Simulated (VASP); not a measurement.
# C (P1) in VASP: single point with PBEsol

Aim: the single point of C with PBEsol.

Program: VASP 6.6.1. These are calculated values, not measurements. Logs are shortened: lines on timing, memory, paths and dates and some standing lists are left out, and cuts for length are marked.

## (1) The cell of the first run

The typed cell holds 32 atoms: a = 5.006 Å, b = 5.006 Å, c = 8.338 Å, α = 90.00°, β = 90.00°, γ = 120.00°.

## (2) Single point, PBEsol

INCAR

```
SYSTEM = C
ALGO = Normal
EDIFF = 1E-7
ENCUT = 520
GGA = PS
ISIF = 2
ISMEAR = -1
LASPH = .True.
LCHARG = .False.
LREAL = Auto
LWAVE = .False.
NBANDS = 86
NELM = 100
PREC = Accurate
SIGMA = 0.112
```

KPOINTS

```
k-points
0
Gamma
  6 6 2
  0 0 0
```

POSCAR

```
C
1.0
    5.0063907419      0.0000000000      0.0000000000
   -2.5031953710      4.3356615638      0.0000000000
    0.0000000000      0.0000000000      8.3377385494
C
32
Direct
    0.1771836439      0.3154821888     -0.0042257262
    0.3314294938      0.1654052074      0.2392251794
    0.1690360958      0.3322600205      0.1838439753
    0.3382163995      0.1773754682      0.4302225332
    0.1714938819      0.3411597004      0.4979029956
    0.3287526388      0.1757062881      0.7464167847
    0.1704421978      0.3419554267      0.6883326895
    0.3441980744      0.1634551013      0.9375153651
    0.1689916038      0.8324999419      0.0040085210
    0.3368264690      0.6581879047      0.2429589256
    0.1668818847      0.8291973317      0.1846378357
    0.3324962802      0.6690473777      0.4325704121
    0.1753708869      0.8476750194      0.4949075790
    0.3262176195      0.6623369831      0.7401449402
    0.1795764415      0.8474443740      0.6776482576
    0.3334548298      0.6520550459      0.9359313624
    0.6772209804      0.3258150986      0.0053261445
    0.8349083332      0.1525887088      0.2489219334
    0.6706557449      0.3328652338      0.1768326017
    0.8404854687      0.1782408494      0.4377973690
    0.6855444727      0.3564657843      0.4993294015
    0.8314779125      0.1688962548      0.7579436513
    0.6673196626      0.3401536255      0.6917462050
    0.8368465789      0.1504704623      0.9436805860
    0.6602614567      0.8210149588      0.0054707880
    0.8437598374      0.6680011706      0.2514774225
    0.6764235269      0.8351894969      0.1980354733
    0.8413478901      0.6750840574      0.4383117770
    0.6652673063      0.8466027493      0.5023249380
    0.8473726339      0.6792324439      0.7441848846
    0.6739628988      0.8434853473      0.6841302310
    0.8470903122      0.6675260413      0.9445143852
```

Potentials or basis: VASP PAW PBE potentials, release 64 (C).

Command:

```
> cat potpaw_PBE.64/C/POTCAR > POTCAR
> mpirun -np 1 vasp_std > vasp.out
```

OUTCAR:

```text
SYSTEM = C
   EDIFF = 1E-7
   ENCUT = 520
   GGA = PS
   ISIF = 2
   ISMEAR = -1
   LASPH = .True.
   LREAL = Auto
   NELM = 100
   PREC = Accurate

 ion  position               nearest neighbor table
   1  0.177  0.315  0.996-   8 1.47  24 1.54  16 1.54   3 1.57
   2  0.331  0.165  0.239-   3 1.50  11 1.53  19 1.56   4 1.59
   3  0.169  0.332  0.184-  10 1.50   2 1.50  18 1.55   1 1.57
   4  0.338  0.177  0.430-  13 1.53   5 1.54   2 1.59  21 1.61
   5  0.171  0.341  0.498-  20 1.52  12 1.52   4 1.54   7 1.59
   6  0.329  0.176  0.746-   7 1.49  15 1.54  23 1.54   8 1.60
[... 24 lines left out ...]
  31  0.674  0.843  0.684-  29 1.52  22 1.54  30 1.55  14 1.58
  32  0.847  0.668  0.945-   9 1.48  25 1.56  17 1.57  30 1.67

  LATTYP: Found a hexagonal cell.
 ALAT       =     5.0063907419
 C/A-ratio  =     1.6654190572

  Lattice vectors:

 A1 = (   5.0063907419,   0.0000000000,   0.0000000000)
 A2 = (  -2.5031953710,   4.3356615638,   0.0000000000)
 A3 = (   0.0000000000,   0.0000000000,   8.3377385494)

Analysis of symmetry for initial positions (statically):
=====================================================================
 Subroutine PRICEL returns:
 Original cell was already a primitive cell.

 Routine SETGRP: Setting up the symmetry group for a
 hexagonal supercell.

 Subroutine GETGRP returns: Found  1 space group operations
 (whereof  1 operations were pure point group operations)
 out of a pool of 24 trial point group operations.

The static configuration has the point symmetry C_1 .

Analysis of symmetry for dynamics (positions and initial velocities):
=====================================================================
 Subroutine PRICEL returns:
 Original cell was already a primitive cell.

 Routine SETGRP: Setting up the symmetry group for a
 hexagonal supercell.

 Subroutine GETGRP returns: Found  1 space group operations
 (whereof  1 operations were pure point group operations)
 out of a pool of 24 trial point group operations.

The dynamic configuration has the point symmetry C_1 .

 Subroutine INISYM returns: Found  1 space group operations
 (whereof  1 operations are pure point group operations),
 and found     1 'primitive' translations

----------------------------------------------------------------------------------------

                                     Primitive cell

  volume of cell :     180.9791
[... 153 lines left out ...]
   IBRION =     -1    ionic relax: 0-MD 1-quasi-New 2-CG
   NFREE  =      0    steps in history (QN), initial steepest desc. (CG)
   ISIF   =      2    stress and relaxation
   ISYM   =      2    0-nonsym 1-usesym 2-fastsym
   POTIM  = 0.5000    time-step for ionic-motion
   TEBEG  =    0.0;   TEEND  =   0.0 temperature during run
   PSTRESS=    0.0 pullay stress
   NELECT =     128.0000    total number of electrons
   NUPDOWN=      -1.0000    fix difference up-down
   EMIN   =  10.00;   EMAX   =-10.00  energy-range for DOS
   EFERMI =   0.00;   METHOD = LEGACY
   ISMEAR =    -1;   SIGMA  =   0.11  broadening in eV -4-tet -1-fermi 0-gaus
   EFERMI_NEDOS =   21; number of points for ismear=-14 and -15
   IALGO  =     38    algorithm
   IMIX   =      4    mixing-type and parameters
     AMIX     =   0.40;   BMIX     =  1.00
     AMIX_MAG =   1.60;   BMIX_MAG =  1.00
  volume/ion in A,a.u.               =       5.66        38.17
  Fermi-wavevector in a.u.,A,eV,Ry     =   1.458597  2.756349 28.946471  2.127506
  Thomas-Fermi vector in A             =   2.575263
   LORBIT       =      0    0 simple, 1 ext, 2 COOP (PROOUT), +10 PAW based schemes
   GGA     = PS    functional components
   LHFCALC =     F    Hartree Fock is set to
   AEXX    =    0.0000 exact exchange contribution
   IVDW    =     0    specifies the selected vdW correction
   LEPSILON=     F    determine dielectric tensor
   LRPA    =     F    only Hartree local field effects (RPA)
 non-spin polarized calculation
  energy-cutoff  :      520.00
  volume of cell :      180.98
 maximum number of plane-waves:      4904
 NGX is ok and might be reduce to    40

 number of electron     128.0000002 magnetization

 Free energy of the ion-electron system (eV)
  ---------------------------------------------------
  ext. energy  EPLUGINS =         0.00000000
  ---------------------------------------------------
  free energy    TOTEN  =      -305.05602743 eV

  energy without entropy =     -305.05602706  energy(sigma->0) =     -305.05602725

 E-fermi :  11.6164     XC(G=0): -13.4411

 val. band max:       10.2045897946   @ k =   0.0000   0.0000   0.0000
 cond. band min:      13.0945307506   @ k =   0.3333   0.3333   0.0000
 fundamental gap:      2.8899409560
 Fermi energy:        11.6164258510

 k-point     1 :       0.0000    0.0000    0.0000
  band No.  band energies     occupation
      1     -11.8850      2.00000
      2     -10.3320      2.00000
      3     -10.0355      2.00000
      4      -6.6742      2.00000
      5      -6.6450      2.00000
      6      -6.4972      2.00000
[... 1885 lines left out ...]
     75      16.1734      0.00000
     76      16.2290      0.00000

 [... further k-points ...]

 [bands above 76 left out]

------------------------ aborting loop because EDIFF is reached ----------------------------------------

  FORCE on cell =-STRESS in cart. coord.  units (eV):
  Direction    XX          YY          ZZ          XY          YZ          ZX
  --------------------------------------------------------------------------------------
  -------------------------------------------------------------------------------------
  Total       -0.4796261      1.9958235      2.1904853     -0.1530643      0.7218818      0.4147814
  in kB       -4.2460491     17.6686893     19.3919972     -1.3550520      6.3906975      3.6719894
  external PRESSURE =      10.9382125 kB  Pullay stress =       0.0000000 kB

 VOLUME and BASIS-vectors are now :
 -----------------------------------------------------------------------------
  energy-cutoff  :      520.00
  volume of cell :      180.98
      direct lattice vectors                 reciprocal lattice vectors
     5.006390742  0.000000000  0.000000000     0.199744697  0.115322654  0.000000000
    -2.503195371  4.335661564  0.000000000     0.000000000  0.230645309  0.000000000
     0.000000000  0.000000000  8.337738549     0.000000000  0.000000000  0.119936598

 POSITION                                       TOTAL-FORCE (eV/Angst)
 -----------------------------------------------------------------------------------
      0.09734      1.36782      8.30251        -2.726458      1.878192      1.256954
      1.24522      0.71714      1.99460         1.424717      0.480220      2.440695
      0.01455      1.44057      1.53284         0.597800     -1.278921     -0.717423
      1.24924      0.76904      3.58708         0.965211      0.329613      0.528257
      0.00458      1.47915      4.15139        -0.012342     -0.399814     -0.051842
      1.20604      0.76180      6.22343         2.802694     -0.427667      1.061226
[... 24 lines left out ...]
      1.26271      3.65707      5.70410        -0.565770     -0.920916      1.177943
      2.56992      2.89417      7.87511        -1.609869     -0.545577     -2.248996
 -----------------------------------------------------------------------------------
    total drift:                                0.015128      0.016856     -0.005902

  FREE ENERGIE OF THE ION-ELECTRON SYSTEM (eV)
  ---------------------------------------------------
  free  energy   TOTEN  =      -305.0560274310 eV

  energy  without entropy=     -305.0560270631  energy(sigma->0) =     -305.05602725
```

stdout:

```text
POSCAR found type information on POSCAR C
 POSCAR found :  1 types and      32 ions
 scaLAPACK will be used
 -----------------------------------------------------------------------------
|                                                                             |
|                                                                             |
|     You enforced a specific xc type in the INCAR file but a different       |
|     I HOPE YOU KNOW WHAT YOU ARE DOING!                                     |
|                                                                             |
 -----------------------------------------------------------------------------

 LDA part: xc-table for (Slater+PW92), standard interpolation
 POSCAR, INCAR and KPOINTS ok, starting setup
 FFT: planning ... GRIDC
 FFT: planning ... GRID_SOFT
 FFT: planning ... GRID
 WAVECAR not read
 entering main loop
```

Run time: 11 min. Hardware: 1 thread of Intel Xeon 6975P-C (Granite Rapids), shared host; peak memory 0.52 GiB.

Results:

| Item | Value |
| --- | --- |
| Free energy | -305.0560 eV |
| Pressure | 1.1 GPa |
| Largest force | 4.901 eV/Å |
| Band gap on the k mesh | 2.89 eV |

Forces on the atoms (eV/Å):
```
C   -2.726  1.878  1.257
C    1.425  0.480  2.441
C    0.598 -1.279 -0.717
C    0.965  0.330  0.528
C   -0.012 -0.400 -0.052
C    2.803 -0.428  1.061
C   -1.179 -1.428 -1.247
C    0.205 -0.751 -0.790
C    1.441 -1.010 -1.755
C   -0.838  1.478  2.525
C    0.962  0.602  0.517
C    0.263  0.708  0.562
C    0.152 -0.415 -0.424
C    1.770  2.734  2.766
C   -1.009 -0.970  1.600
C   -0.857  0.962 -0.195
C   -0.025  0.950 -3.530
C   -1.307  3.769  0.796
C    0.142 -0.763  4.839
C   -0.233 -0.414 -0.405
C   -1.167 -2.823  0.189
C    0.095 -0.111 -1.762
C    0.635  0.712 -1.115
C   -0.500  0.865 -1.310
C    1.771  0.320 -0.723
C   -0.777 -0.994 -0.192
C   -0.535 -2.455 -3.481
C   -0.491  1.165 -0.512
C    1.497 -0.538 -1.558
C   -0.891 -0.709  1.757
C   -0.566 -0.921  1.178
C   -1.610 -0.546 -2.249
```

Caveat: the atoms stand as in a frame of molecular dynamics; the PAW data sets were made with another functional, which shifts forces and pressure a little. A k mesh can miss the band edges.
